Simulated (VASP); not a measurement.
**Li33Cl32 (a cell with a defect): single point with PBEsol**

Li33Cl32 (a cell with a defect):

```
CELL_PARAMETERS angstrom
10.13271 0.00000 0.00000
0.00000 10.13271 0.00000
0.00000 0.00000 10.13271
ATOMIC_POSITIONS crystal
Cl 0.24666 0.99792 0.99832
Cl 0.24388 0.99398 0.49830
Cl 0.24399 0.49770 0.99471
Cl 0.22673 0.49261 0.49280
Cl 0.74882 0.99814 0.99860
Cl 0.75139 0.00176 0.49874
Cl 0.75150 0.49816 0.00255
Cl 0.76966 0.50367 0.50377
Cl 0.99765 0.24687 0.99841
Cl 0.99382 0.24427 0.49827
Cl 0.99784 0.74904 0.99862
Cl 0.00172 0.75172 0.49878
Cl 0.49756 0.24424 0.99453
Cl 0.49197 0.22594 0.49282
Cl 0.49800 0.75169 0.00247
Cl 0.50296 0.76884 0.50385
Cl 0.99754 0.99788 0.24744
Cl 0.99783 0.99814 0.74958
Cl 0.99401 0.49774 0.24474
Cl 0.00176 0.49817 0.75229
Cl 0.49753 0.99399 0.24463
Cl 0.49799 0.00171 0.75217
Cl 0.49196 0.49264 0.22732
Cl 0.50300 0.50369 0.77029
Cl 0.24824 0.24832 0.24902
Cl 0.24836 0.24856 0.74644
Cl 0.24828 0.74610 0.24902
Cl 0.24954 0.74745 0.74800
Cl 0.74567 0.24857 0.24917
Cl 0.74706 0.24991 0.74782
Cl 0.74722 0.74743 0.25035
Cl 0.74719 0.74730 0.74793
Li 0.99768 0.99789 0.99847
Li 0.99764 0.99794 0.49856
Li 0.99776 0.49804 0.99852
Li 0.99809 0.49777 0.49830
Li 0.49777 0.99788 0.99837
Li 0.49758 0.99744 0.49837
Li 0.49755 0.49788 0.99875
Li 0.56753 0.56690 0.56816
Li 0.24734 0.24757 0.99696
Li 0.23382 0.23406 0.50092
Li 0.24767 0.74800 0.99865
Li 0.25320 0.74236 0.49855
Li 0.74774 0.24788 0.99860
Li 0.74152 0.25403 0.49855
Li 0.74821 0.74847 0.00003
Li 0.76168 0.76178 0.49567
Li 0.24736 0.99639 0.24811
Li 0.24769 0.99803 0.74849
Li 0.23397 0.50044 0.23469
Li 0.25351 0.49801 0.74279
Li 0.74774 0.99807 0.24848
Li 0.74818 0.99950 0.74896
Li 0.74199 0.49802 0.25432
Li 0.76180 0.49506 0.76263
Li 0.99620 0.24757 0.24812
Li 0.99788 0.24789 0.74850
Li 0.99787 0.74799 0.24844
Li 0.99927 0.74847 0.74895
Li 0.50028 0.23403 0.23449
Li 0.49775 0.25396 0.74235
Li 0.49784 0.74231 0.25401
Li 0.49492 0.76174 0.76239
Li 0.42921 0.42863 0.42985
```

```json
{
 "Program": "VASP 6.6.1",
 "Task": "single point",
 "Functional": "PBEsol",
 "Potentials or basis": "VASP PAW PBE potentials, release 64 (Cl, Li_sv)",
 "Cutoff": "650 eV",
 "k mesh": "1 × 1 × 1, shifted",
 "Occupations": "fermi-dirac, width 0.05 eV",
 "Spin": "collinear spin",
 "Dipole correction": "no",
 "Further INCAR settings": "LREAL = Auto; ALGO = Normal; EDIFF = 1e-06; NBANDS = 204; ISYM = -1"
}
```

```json
{
 "Pressure": "1.0 GPa",
 "Largest force": "0.011 eV/Å",
 "Band gap on the k mesh": "0.92 eV",
 "Net moment": "1.00 μB per cell",
 "Site moments": "Cl +0.00, +0.01, -0.00 (each value once); Li +0.00, +0.06 (each value once) μB",
 "Valence electrons inside the program's atomic spheres": "Cl 5.15, 5.16, 5.14 (each value once); Li 2.05, 2.06, 2.13 (each value once)"
}
```

Forces in eV/Å, atoms in the order of the input:
```
Cl   0.002 -0.006 -0.002
Cl   0.004 -0.002  0.000
Cl   0.000 -0.001 -0.004
Cl  -0.002  0.005  0.008
Cl  -0.004 -0.002 -0.003
Cl   0.003  0.005 -0.003
Cl   0.000 -0.003  0.002
Cl   0.006  0.001  0.005
Cl  -0.007  0.002 -0.004
Cl   0.001 -0.001 -0.001
Cl  -0.001  0.000 -0.003
Cl   0.005  0.003 -0.005
Cl  -0.005  0.002 -0.004
Cl   0.005 -0.009  0.003
Cl  -0.005  0.002  0.000
Cl   0.000  0.004 -0.001
Cl  -0.002 -0.002 -0.001
Cl  -0.004 -0.001 -0.001
Cl  -0.005 -0.001  0.000
Cl   0.002 -0.005 -0.003
Cl  -0.004 -0.003 -0.001
Cl  -0.003  0.004  0.000
Cl   0.010  0.000 -0.001
Cl   0.006  0.001  0.002
Cl  -0.002  0.000 -0.002
Cl  -0.003  0.000  0.005
Cl  -0.002  0.001 -0.002
Cl   0.001  0.000  0.000
Cl   0.003 -0.001 -0.004
Cl   0.003  0.003 -0.001
Cl   0.001  0.000  0.000
Cl  -0.003 -0.004 -0.005
Li   0.001  0.002  0.003
Li  -0.001 -0.001 -0.001
Li  -0.001 -0.002  0.001
Li   0.001  0.000  0.003
Li  -0.002  0.001  0.001
Li   0.002  0.002  0.002
Li   0.000 -0.001  0.002
Li   0.002  0.003  0.008
Li   0.001  0.002  0.002
Li   0.005  0.004 -0.002
Li   0.000  0.000 -0.001
Li  -0.001 -0.002  0.003
Li  -0.001  0.000  0.000
Li  -0.001 -0.002  0.002
Li  -0.003 -0.003  0.000
Li  -0.002 -0.002  0.002
Li  -0.001  0.003  0.001
Li   0.000 -0.001  0.001
Li   0.005  0.001  0.005
Li  -0.001  0.002 -0.002
Li  -0.001 -0.001  0.002
Li  -0.002 -0.002 -0.004
Li  -0.002  0.002 -0.001
Li  -0.001  0.003 -0.003
Li   0.002  0.000  0.001
Li  -0.002  0.001  0.001
Li  -0.002  0.000  0.002
Li  -0.002 -0.002 -0.003
Li   0.000  0.003  0.005
Li   0.002 -0.001  0.000
Li   0.001  0.000 -0.001
Li   0.001 -0.001 -0.001
Li   0.003  0.000  0.001
```

Stress tensor (GPa, compression positive):
```
1.00 0.12 0.12
0.12 1.00 0.12
0.12 0.12 1.00
```

Levels at points of the mesh, in eV from the valence-band top:
Spin up:
```
           k point  band 159  band 160  band 161  band 162  band 163  band 164  band 165  band 166
(0.25, 0.25, 0.25)     -5.96     -5.91     -5.91      0.00      0.94      1.01      1.27      1.27
```
Spin down:
| k point | band 159 | band 160 | band 161 | band 162 | band 163 | band 164 |
| --- | --- | --- | --- | --- | --- | --- |
| (0.25, 0.25, 0.25) | -5.96 | -5.90 | -5.90 | 0.92 | 0.96 | 1.23 |

Wall time 4.4 min on 4 MPI ranks on Intel(R) Xeon(R) Platinum 8488C (Sapphire Rapids) (shared host), peak memory 0.59 GiB a rank.

Caveat: the PAW data sets were made with another functional, which shifts forces and pressure a little.
